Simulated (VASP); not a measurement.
# Ge (Cmcm) in VASP: notebook, part 2 of 2

VASP 6.6.1. The steps go on from the part before.

### Step 3. Single point, PBEsol (strain -0.0050 x Voigt [0, 1, 0, 0, 0, 0])

INCAR reads:

```
SYSTEM = Ge
PREC     = Accurate       ! precision mode
ENCUT    = 520            ! plane-wave cutoff, eV
EDIFF    = 1E-7           ! SCF threshold, eV
ISMEAR   = 0              ! smearing method
SIGMA    = 0.15           ! smearing width, eV
LREAL    = .FALSE.        ! projectors in reciprocal space
LASPH    = .TRUE.         ! aspherical terms in the spheres
NELM     = 100            ! most SCF steps
ALGO     = Normal         ! electronic algorithm
ISIF     = 2              ! what is computed and relaxed
LWAVE    = .FALSE.        ! write WAVECAR
LCHARG   = .FALSE.        ! write CHGCAR
GGA      = PS             ! functional
NBANDS   = 36             ! bands
```

KPOINTS reads:

```
Automatic mesh
0
G
  12 12 8
  0 0 0
```

POSCAR reads:

```
Ge
1.0
    3.9969678618      0.0000000000      0.0000000000
   -1.9984839309      3.4441683279      0.0000000000
    0.0000000000      0.0000000000      6.5963651449
Ge
4
Direct
    0.6666666667      0.3333333333      0.0629118567
    0.3333333333      0.6666666667      0.5629118567
    0.6666666667      0.3333333333      0.4370881433
    0.3333333333      0.6666666667      0.9370881433
```

Potentials or basis: VASP PAW PBE potentials, release 64 (Ge_d).

On the command line:

```sh
$ cat potpaw_PBE.64/Ge_d/POTCAR > POTCAR
$ mpirun -np 1 vasp_std > vasp.out
```

OUTCAR:

```text
SYSTEM = Ge
   PREC = Accurate
   ENCUT = 520
   EDIFF = 1E-7
   ISMEAR = 0
   LREAL = .FALSE.
   LASPH = .TRUE.
   NELM = 100
   ISIF = 2
   GGA = PS

 ion  position               nearest neighbor table
   1  0.667  0.333  0.063-   4 2.44   4 2.45   4 2.45   3 2.47
   2  0.333  0.667  0.563-   3 2.44   3 2.45   3 2.45   4 2.47
   3  0.667  0.333  0.437-   2 2.44   2 2.45   2 2.45   1 2.47
   4  0.333  0.667  0.937-   1 2.44   1 2.45   1 2.45   2 2.47

  Warning from LATTYP: Monoclinic adjustment (A1->A3, A2->A1, A3->A2)!
  LATTYP: Found a base centered orthorhombic cell.
 ALAT       =     3.9969678618
 B/A-ratio  =     1.7233905535
 C/A-ratio  =     1.6503423027

  Lattice vectors:

 A1 = (   1.9984839309,  -3.4441683279,   0.0000000000)
 A2 = (   1.9984839309,   3.4441683279,   0.0000000000)
 A3 = (   0.0000000000,   0.0000000000,   6.5963651449)

Analysis of symmetry for initial positions (statically):
=====================================================================
 Subroutine PRICEL returns:
 Original cell was already a primitive cell.

 Routine SETGRP: Setting up the symmetry group for a
 base centered orthorhombic supercell.

 Subroutine GETGRP returns: Found  8 space group operations
 (whereof  4 operations were pure point group operations)
 out of a pool of  8 trial point group operations.

The static configuration has the point symmetry C_2h.
 The point group associated with its full space group is D_2h.

Analysis of symmetry for dynamics (positions and initial velocities):
=====================================================================
 Subroutine PRICEL returns:
 Original cell was already a primitive cell.

 Routine SETGRP: Setting up the symmetry group for a
 base centered orthorhombic supercell.

 Subroutine GETGRP returns: Found  8 space group operations
 (whereof  4 operations were pure point group operations)
 out of a pool of  8 trial point group operations.

The dynamic configuration has the point symmetry C_2h.
 The point group associated with its full space group is D_2h.

 Subroutine INISYM returns: Found  8 space group operations
 (whereof  4 operations are pure point group operations),
 and found     1 'primitive' translations

----------------------------------------------------------------------------------------

                                     Primitive cell

  volume of cell :      90.8071

  direct lattice vectors                    reciprocal lattice vectors
     3.996967862  0.000000000  0.000000000     0.250189652  0.145172928  0.000000000
    -1.998483931  3.444168328  0.000000000     0.000000000  0.290345856  0.000000000
     0.000000000  0.000000000  6.596365145     0.000000000  0.000000000  0.151598642

  length of vectors
     3.996967862  3.981988635  6.596365145     0.289257742  0.290345856  0.151598642

  position of ions in fractional coordinates (direct lattice)
     0.666666667  0.333333333  0.062911857
     0.333333333  0.666666667  0.562911857
     0.666666667  0.333333333  0.437088143
     0.333333333  0.666666667  0.937088143

  ion indices of the primitive-cell ions
   primitive index   ion index
                 1           1
                 2           2
                 3           3
                 4           4

[... 26 lines left out ...]
 Following reciprocal coordinates:
            Coordinates               Weight
  0.000000  0.000000  0.000000      1.000000
  0.083333 -0.000000  0.000000      4.000000
  0.166667  0.000000  0.000000      4.000000
  0.250000 -0.000000  0.000000      4.000000
  0.333333 -0.000000  0.000000      4.000000
  0.416667  0.000000  0.000000      4.000000
[... 16 lines left out ...]
  0.333333  0.166667  0.000000      4.000000
  0.416667  0.166667  0.000000      4.000000
 [... further k-points ...]
   k-points           NKPTS =    215   k-points in BZ     NKDIM =    215   number of bands    NBANDS=     36
   number of dos      NEDOS =    301   number of ions     NIONS =      4
   total plane-waves  NPLWV =  45000
   dimension x,y,z NGX =    30 NGY =   30 NGZ =   50
   dimension x,y,z NGXF=    60 NGYF=   60 NGZF=  100
   ions per type =               4
   NGX,Y,Z   is equivalent  to a cutoff of  12.48, 12.52, 12.60 a.u.
   NGXF,Y,Z  is equivalent  to a cutoff of  24.96, 25.05, 25.20 a.u.
 SYSTEM =  Ge
   PREC   = accura    normal or accurate (medium, high low for compatibility)
   ISTART =      0    job   : 0-new  1-cont  2-samecut
   ICHARG =      2    charge: 1-file 2-atom 10-const
   ISPIN  =      1    spin polarized calculation?
   LNONCOLLINEAR =      F non collinear calculations
   LSORBIT =      F    spin-orbit coupling
   LASPH  =      T    aspherical Exc in radial PAW
   ENCUT  =  520.0 eV  38.22 Ry    6.18 a.u.   7.43  7.40 12.26*2*pi/ulx,y,z
   NELM   =    100;   NELMIN=  2; NELMDL= -5     # of ELM steps
   EDIFF  = 0.1E-06   stopping-criterion for ELM
   LREAL  =      F    real-space projection
   EDIFFG = 0.1E-05   stopping-criterion for IOM
   NSW    =      0    number of steps for IOM
   IBRION =     -1    ionic relax: 0-MD 1-quasi-New 2-CG
   NFREE  =      0    steps in history (QN), initial steepest desc. (CG)
   ISIF   =      2    stress and relaxation
   ISYM   =      2    0-nonsym 1-usesym 2-fastsym
   POTIM  = 0.5000    time-step for ionic-motion
   TEBEG  =    0.0;   TEEND  =   0.0 temperature during run
   PSTRESS=    0.0 pullay stress
   NELECT =      56.0000    total number of electrons
   NUPDOWN=      -1.0000    fix difference up-down
   EMIN   =  10.00;   EMAX   =-10.00  energy-range for DOS
   EFERMI =   0.00;   METHOD = LEGACY
   ISMEAR =     0;   SIGMA  =   0.15  broadening in eV -4-tet -1-fermi 0-gaus
   EFERMI_NEDOS =   21; number of points for ismear=-14 and -15
   IALGO  =     38    algorithm
   IMIX   =      4    mixing-type and parameters
     AMIX     =   0.40;   BMIX     =  1.00
     AMIX_MAG =   1.60;   BMIX_MAG =  1.00
  volume/ion in A,a.u.               =      22.70       153.20
  Fermi-wavevector in a.u.,A,eV,Ry     =   1.393470  2.633276 26.419228  1.941758
  Thomas-Fermi vector in A             =   2.517113
   LORBIT       =      0    0 simple, 1 ext, 2 COOP (PROOUT), +10 PAW based schemes
   GGA     = PS    functional components
   LHFCALC =     F    Hartree Fock is set to
   AEXX    =    0.0000 exact exchange contribution
   IVDW    =     0    specifies the selected vdW correction
   LEPSILON=     F    determine dielectric tensor
   LRPA    =     F    only Hartree local field effects (RPA)
 non-spin polarized calculation
 Gauss-broadening in eV      SIGMA  =   0.15
  energy-cutoff  :      520.00
  volume of cell :       90.81
 maximum number of plane-waves:      2477
 NGX is ok and might be reduce to    30
   NGX = 15   NGY = 15   NGZ = 25

 number of electron      56.0000056 magnetization

 Free energy of the ion-electron system (eV)
  ---------------------------------------------------
  ext. energy  EPLUGINS =         0.00000000
  ---------------------------------------------------
  free energy    TOTEN  =       -19.68433951 eV

  energy without entropy =      -19.68275899  energy(sigma->0) =      -19.68354925

 E-fermi :   4.9328     XC(G=0): -10.1107

 val. band max:        4.9130517146   @ k =   0.0000   0.0000   0.1250
 cond. band min:       4.9852028439   @ k =   0.0000   0.0000   0.2500
 fundamental gap:      0.0721511293
 Fermi energy:         4.9328294794

 k-point     1 :       0.0000    0.0000    0.0000
  band No.  band energies     occupation
      1     -19.9675      2.00000
      2     -19.9639      2.00000
      3     -19.9292      2.00000
      4     -19.9251      2.00000
      5     -19.9247      2.00000
      6     -19.9122      2.00000
[... 925 lines left out ...]
     35      12.2166      0.00000
     36      12.7139      0.00000

 [... further k-points ...]

------------------------ aborting loop because EDIFF is reached ----------------------------------------

  FORCE on cell =-STRESS in cart. coord.  units (eV):
  Direction    XX          YY          ZZ          XY          YZ          ZX
  --------------------------------------------------------------------------------------
  -------------------------------------------------------------------------------------
  Total        0.0427439      0.4409538     -0.0227403      0.0000000     -0.0000000      0.0000000
  in kB        0.7541628      7.7800789     -0.4012236      0.0000000     -0.0000000      0.0000000
  external PRESSURE =       2.7110060 kB  Pullay stress =       0.0000000 kB

 VOLUME and BASIS-vectors are now :
 -----------------------------------------------------------------------------
  energy-cutoff  :      520.00
  volume of cell :       90.81
      direct lattice vectors                 reciprocal lattice vectors
     3.996967862  0.000000000  0.000000000     0.250189652  0.145172928  0.000000000
    -1.998483931  3.444168328  0.000000000     0.000000000  0.290345856  0.000000000
     0.000000000  0.000000000  6.596365145     0.000000000  0.000000000  0.151598642

 POSITION                                       TOTAL-FORCE (eV/Angst)
 -----------------------------------------------------------------------------------
      1.99848      1.14806      0.41499        -0.000000      0.037797      0.021015
     -0.00000      2.29611      3.71317         0.000000     -0.037797      0.021015
      1.99848      1.14806      2.88319        -0.000000      0.037797     -0.021015
     -0.00000      2.29611      6.18138         0.000000     -0.037797     -0.021015
 -----------------------------------------------------------------------------------
    total drift:                                0.000000     -0.000000      0.000000

  FREE ENERGIE OF THE ION-ELECTRON SYSTEM (eV)
  ---------------------------------------------------
  free  energy   TOTEN  =       -19.6843395077 eV

  energy  without entropy=      -19.6827589886  energy(sigma->0) =      -19.68354925
```

It took 18 min on 1 thread of Oxide Virtual Turin-like, shared host; peak memory 0.53 GiB.

Results:

```
Free energy   : -19.6843 eV
Pressure      : 0.3 GPa
Largest force : 0.043 eV/Å
```

Forces in eV/Å, atoms in the order of the input:
```
Ge   0.000  0.038  0.021
Ge   0.000 -0.038  0.021
Ge   0.000  0.038 -0.021
Ge   0.000 -0.038 -0.021
```

Stress tensor (GPa, compression positive):
```
 0.08  0.00  0.00
 0.00  0.78  0.00
 0.00  0.00 -0.04
```

Levels at points of the mesh, in eV from the Fermi level:
```tsv
k point	band 26	band 27	band 28	band 29	band 30	band 31
(0.00, 0.00, 0.00)	-0.21	-0.15	-0.04	0.07	0.08	2.19
(0.50, 0.00, 0.00)	-3.12	-2.90	-1.49	0.44	1.59	3.44
(0.00, 0.50, 0.00)	-3.16	-2.91	-1.53	0.39	1.53	3.43
(0.00, 0.00, 0.50)	-0.91	-0.89	-0.89	0.63	0.63	3.29
(0.50, 0.00, 0.50)	-2.63	-2.46	-2.46	0.43	0.43	2.00
(0.00, 0.50, 0.50)	-2.62	-2.50	-2.50	0.40	0.40	1.99
```

Caveat: the cell differs from its parent crystal (strain -0.0050 x Voigt [0, 1, 0, 0, 0, 0]); the PAW data sets were made with another functional, which shifts forces and pressure a little.
